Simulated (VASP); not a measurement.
Here is a VASP 6.6.1 calculation.

Contents of INCAR:

```
SYSTEM = Si3C4
ALGO     = Normal         ! electronic algorithm
EDIFF    = 1E-6           ! SCF threshold, eV
ENCUT    = 600            ! plane-wave cutoff, eV
GGA      = PE             ! functional
GGA_COMPAT= .False.      
ISIF     = 2              ! what is computed and relaxed
ISMEAR   = 0              ! smearing method
LASPH    = .True.         ! aspherical terms in the spheres
LCHARG   = .True.         ! write CHGCAR
LELF     = .True.         ! ELF
LREAL    = .False.        ! projectors in reciprocal space
LVHAR    = .True.       
LWAVE    = .False.        ! write WAVECAR
NBANDS   = 23             ! bands
NELM     = 120            ! most SCF steps
PREC     = Accurate       ! precision mode
SIGMA    = 0.2            ! smearing width, eV
```

The input KPOINTS:

```
k-points
0
Gamma
  4 4 3
  0 0 0
```

File POSCAR:

```
Si3C4
1.0
    5.2341350277      0.0000000029      0.0000000000
   -2.6170675164      4.5328938994      0.0000000000
    0.0000000000      0.0000000000      2.7525917851
Si C
3 4
Direct
    0.0000000000      0.5000000000      0.0000000000
    0.5000000000      0.0000000000      0.0000000000
    0.5000000000      0.5000000000      0.0000000000
    0.0000000000      0.0000000000      0.2577397143
    0.0000000000      0.0000000000      0.7422602857
    0.3333333333      0.6666666667      0.5000000000
    0.6666666667      0.3333333333      0.5000000000
```

Potentials or basis: VASP PAW PBE potentials, release 64 (Si, C).

Run with:

```sh
$ cat potpaw_PBE.64/Si/POTCAR potpaw_PBE.64/C/POTCAR > POTCAR
$ mpirun -np 1 vasp_std > vasp.out
```

Question: What does it give for the pressure?

Answer: -0.2 GPa.

Question: Predict the band gap on the k mesh.

Answer: Zero (bands 14 and 15 overlap by 4.32 eV).

Forces on the atoms (eV/Å):
```
Si   0.000  0.000  0.000
Si   0.000  0.000  0.000
Si   0.000  0.000  0.000
C    0.000  0.000 -0.021
C    0.000  0.000  0.021
C    0.000  0.000  0.000
C    0.000  0.000  0.000
```

Caveat: the k points lie up to 0.76 Å⁻¹ apart, too coarse for converged energies and pressures of a metal.

Timing: the PBE single point behind this (7 atoms in its input) took 18 s of wall time on one MPI rank of Intel Xeon (Emerald Rapids). The host was shared with other jobs.
